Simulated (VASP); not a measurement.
Runs of VASP 6.6.1 on GaAs. The structure is that of space group F-43m (No. 216), or close to it. The cells are those of the table. 

| task | cell | k mesh | smearing | gap on the mesh (eV) | pressure (GPa) |
| --- | --- | --- | --- | --- | --- |
| single point | a = 3.962 Å, angles 60.0°, 2 atoms | 12 × 12 × 12 | gaussian 0.02 eV | 0.54 | (a) |
| single point | a = 3.998 Å, angles 60.0°, 2 atoms | 6 × 6 × 6 | gaussian 0.1 eV | 0.33 | -1.6 |
| relaxation of cell and atoms | relaxed from a = 3.998 Å, angles 60.0°, 2 atoms | 12 × 12 × 12 | gaussian 0.01 eV | (b) | 0.0 |
| single point | a = 4.077 Å, angles 60.0°, 2 atoms | 12 × 12 × 12 | gaussian 0.01 eV | none | -5.0 |

Alike in all rows: level LDA; potentials or basis VASP PAW LDA potentials, release 64 (Ga_d, As); no spin polarisation; cutoff (eV) 500.

Q: Fill in the values left out.

A: (a) 0.3; (b) 0.50.

Caveats: semilocal functionals underestimate gaps, and a narrow one can read as zero; the cell stands under tension (at least some runs).

A k mesh can miss the band edges, and the runs leave out spin-orbit coupling on As, Ga.

A gap of «none» marks levels without a gap at the run's occupations.

Wall time of the runs with 2 atoms in the input: LDA single point (3 runs), 28 to 37 s each; LDA cell relaxation, 79 s. They ran on one MPI rank of Intel Xeon (Emerald Rapids) or Intel Xeon 8481C. Launch command: `mpirun -np 1 vasp_std > vasp.out`. This isn't a like-for-like benchmark. The hosts were shared with other jobs, which can slow a run.
